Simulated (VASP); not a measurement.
# Ti (P6_3/mmc) in VASP: single point with LDA

Aim: the single point of Ti with LDA.

Everything below comes from runs of VASP 6.6.1. Logs are shortened: lines on timing, memory, paths and dates and some standing lists are left out, and cuts for length are marked.

### 1 The cell of the first run

Symmetry: P6_3/mmc, No. 194, hexagonal system. Conventional cell: a = 2.950 Å, b = 2.950 Å, c = 4.680 Å, α = 90.00°, β = 90.00°, γ = 120.00°. Within 3.8 Å of Ti (site symmetry -6m2) lie 12 Ti at 2.89 to 2.95 Å.

### 2 Single point, LDA

File INCAR:

```
SYSTEM = Ti
ALGO = Normal
EDIFF = 1E-6
ENCUT = 500
GGA = CA
GGA_COMPAT = .FALSE.
ISIF = 2
ISMEAR = 1
LASPH = .TRUE.
LCHARG = .TRUE.
LELF = .TRUE.
LREAL = .FALSE.
LVHAR = .TRUE.
LWAVE = .FALSE.
NBANDS = 19
NELM = 120
PREC = Accurate
SIGMA = 0.1
```

File KPOINTS:

```
k-points
0
G
  9 9 5
  0 0 0
```

File POSCAR:

```
Ti
1.0
    2.9500000000      0.0000000000      0.0000000000
   -1.4750000000      2.5547750000      0.0000000000
    0.0000000000      0.0000000000      4.6800000000
Ti
2
Direct
    0.3333333333      0.6666666667      0.2500000000
    0.6666666667      0.3333333333      0.7500000000
```

Potentials or basis: VASP PAW LDA potentials, release 64 (Ti_sv).

The run is started by

```
$ cat potpaw_LDA.64/Ti_sv/POTCAR > POTCAR
$ mpirun -np 1 vasp_std > vasp.out
```

OUTCAR:

```text
SYSTEM = Ti
   EDIFF = 1E-6
   ENCUT = 500
   GGA = CA
   ISIF = 2
   ISMEAR = 1
   LASPH = .TRUE.
   LREAL = .FALSE.
   NELM = 120
   PREC = Accurate

 ion  position               nearest neighbor table
   1  0.333  0.667  0.250-   2 2.89   2 2.89   2 2.89   2 2.89   2 2.89   2 2.89
   2  0.667  0.333  0.750-   1 2.89   1 2.89   1 2.89   1 2.89   1 2.89   1 2.89

  LATTYP: Found a hexagonal cell.
 ALAT       =     2.9500000000
 C/A-ratio  =     1.5864406780

  Lattice vectors:

 A1 = (   2.9500000000,   0.0000000000,   0.0000000000)
 A2 = (  -1.4750000000,   2.5547750000,   0.0000000000)
 A3 = (   0.0000000000,   0.0000000000,   4.6800000000)

Analysis of symmetry for initial positions (statically):
=====================================================================
 Subroutine PRICEL returns:
 Original cell was already a primitive cell.

 Routine SETGRP: Setting up the symmetry group for a
 hexagonal supercell.

 Subroutine GETGRP returns: Found 24 space group operations
 (whereof 12 operations were pure point group operations)
 out of a pool of 24 trial point group operations.

The static configuration has the point symmetry D_3d.
 The point group associated with its full space group is D_6h.

Analysis of symmetry for dynamics (positions and initial velocities):
=====================================================================
 Subroutine PRICEL returns:
 Original cell was already a primitive cell.

 Routine SETGRP: Setting up the symmetry group for a
 hexagonal supercell.

 Subroutine GETGRP returns: Found 24 space group operations
 (whereof 12 operations were pure point group operations)
 out of a pool of 24 trial point group operations.

The dynamic configuration has the point symmetry D_3d.
 The point group associated with its full space group is D_6h.

 Subroutine INISYM returns: Found 24 space group operations
 (whereof 12 operations are pure point group operations),
 and found     1 'primitive' translations

----------------------------------------------------------------------------------------

                                     Primitive cell

  volume of cell :      35.2712

  direct lattice vectors                    reciprocal lattice vectors
     2.950000000  0.000000000  0.000000000     0.338983051  0.195711951  0.000000000
    -1.475000000  2.554775000  0.000000000     0.000000000  0.391423902  0.000000000
     0.000000000  0.000000000  4.680000000     0.000000000  0.000000000  0.213675214

  length of vectors
[... 82 lines left out ...]
   EDIFF  = 0.1E-05   stopping-criterion for ELM
   LREAL  =      F    real-space projection
   EDIFFG = 0.1E-04   stopping-criterion for IOM
   NSW    =      0    number of steps for IOM
   IBRION =     -1    ionic relax: 0-MD 1-quasi-New 2-CG
   NFREE  =      0    steps in history (QN), initial steepest desc. (CG)
   ISIF   =      2    stress and relaxation
   ISYM   =      2    0-nonsym 1-usesym 2-fastsym
   POTIM  = 0.5000    time-step for ionic-motion
   TEBEG  =    0.0;   TEEND  =   0.0 temperature during run
   PSTRESS=    0.0 pullay stress
   NELECT =      24.0000    total number of electrons
   NUPDOWN=      -1.0000    fix difference up-down
   EMIN   =  10.00;   EMAX   =-10.00  energy-range for DOS
   EFERMI =   0.00;   METHOD = LEGACY
   ISMEAR =     1;   SIGMA  =   0.10  broadening in eV -4-tet -1-fermi 0-gaus
   EFERMI_NEDOS =   21; number of points for ismear=-14 and -15
   IALGO  =     38    algorithm
   IMIX   =      4    mixing-type and parameters
     AMIX     =   0.40;   BMIX     =  1.00
     AMIX_MAG =   1.60;   BMIX_MAG =  1.00
  volume/ion in A,a.u.               =      17.64       119.01
  Fermi-wavevector in a.u.,A,eV,Ry     =   1.439920  2.721054 28.209911  2.073370
  Thomas-Fermi vector in A             =   2.558722
   LORBIT       =      0    0 simple, 1 ext, 2 COOP (PROOUT), +10 PAW based schemes
   GGA     = CA    functional components
   LHFCALC =     F    Hartree Fock is set to
   AEXX    =    0.0000 exact exchange contribution
   IVDW    =     0    specifies the selected vdW correction
   LEPSILON=     F    determine dielectric tensor
   LRPA    =     F    only Hartree local field effects (RPA)
 non-spin polarized calculation
 Methfessel and Paxton  Order N= 1 SIGMA  =   0.10
  energy-cutoff  :      500.00
  volume of cell :       35.27
 maximum number of plane-waves:       929
 NGX is ok and might be reduce to    24

 number of electron      24.0000002 magnetization

 Free energy of the ion-electron system (eV)
  ---------------------------------------------------
  ext. energy  EPLUGINS =         0.00000000
  ---------------------------------------------------
  free energy    TOTEN  =       -16.99989053 eV

  energy without entropy =      -16.99985756  energy(sigma->0) =      -16.99987954

 E-fermi :   7.9745     XC(G=0): -11.7109

 val. band max:        7.9145220334   @ k =   0.0000   0.0000   0.4000
 cond. band min:       8.0021311721   @ k =   0.3333   0.3333   0.2000
 fundamental gap:      0.0876091387
 Fermi energy:         7.9744765708

 k-point     1 :       0.0000    0.0000    0.0000
  band No.  band energies     occupation
      1     -48.2556      2.00000
      2     -48.1203      2.00000
      3     -25.2275      2.00000
      4     -24.5821      2.00000
      5     -24.5821      2.00000
      6     -24.5327      2.00000
[... 505 lines left out ...]
      6     -24.7584      2.00000
[... 11 lines left out ...]
     18      10.9641      0.00000
     19      14.3007      0.00000

 [... further k-points ...]

------------------------ aborting loop because EDIFF is reached ----------------------------------------

  FORCE on cell =-STRESS in cart. coord.  units (eV):
  Direction    XX          YY          ZZ          XY          YZ          ZX
  --------------------------------------------------------------------------------------
  -------------------------------------------------------------------------------------
  Total       -2.1514658     -2.1514659     -2.3057986      0.0000000     -0.0000000      0.0000000
  in kB      -97.7292337    -97.7292382   -104.7397251      0.0000000     -0.0000000      0.0000000
  external PRESSURE =    -100.0660657 kB  Pullay stress =       0.0000000 kB

 VOLUME and BASIS-vectors are now :
 -----------------------------------------------------------------------------
  energy-cutoff  :      500.00
  volume of cell :       35.27
      direct lattice vectors                 reciprocal lattice vectors
     2.950000000  0.000000000  0.000000000     0.338983051  0.195711951  0.000000000
    -1.475000000  2.554775000  0.000000000     0.000000000  0.391423902  0.000000000
     0.000000000  0.000000000  4.680000000     0.000000000  0.000000000  0.213675214

 POSITION                                       TOTAL-FORCE (eV/Angst)
 -----------------------------------------------------------------------------------
     -0.00000      1.70318      1.17000        -0.000000     -0.000000      0.000000
      1.47500      0.85159      3.51000         0.000000      0.000000      0.000000
 -----------------------------------------------------------------------------------
    total drift:                               -0.000000      0.000000     -0.000000

  FREE ENERGIE OF THE ION-ELECTRON SYSTEM (eV)
  ---------------------------------------------------
  free  energy   TOTEN  =       -16.9998905329 eV

  energy  without entropy=      -16.9998575588  energy(sigma->0) =      -16.99987954
```

Wall time 9 s (1 thread of Intel Xeon 8481C, shared host); peak memory 0.14 GiB.

What came out:

```
Free energy            : -16.9999 eV
Pressure               : -10.0 GPa
Band gap on the k mesh : zero (bands 12 and 13 overlap by 1.02 eV)
```

Levels at points of the mesh, in eV from the Fermi level:
```csv
k point,band 10,band 11,band 12,band 13,band 14,band 15
"(0.00, 0.00, 0.00)",-2.69,0.70,0.70,0.78,0.80,1.18
```

Caveat: the cell stands under tension.

The gap in the log of VASP goes by the Fermi energy; the results here count the filled bands.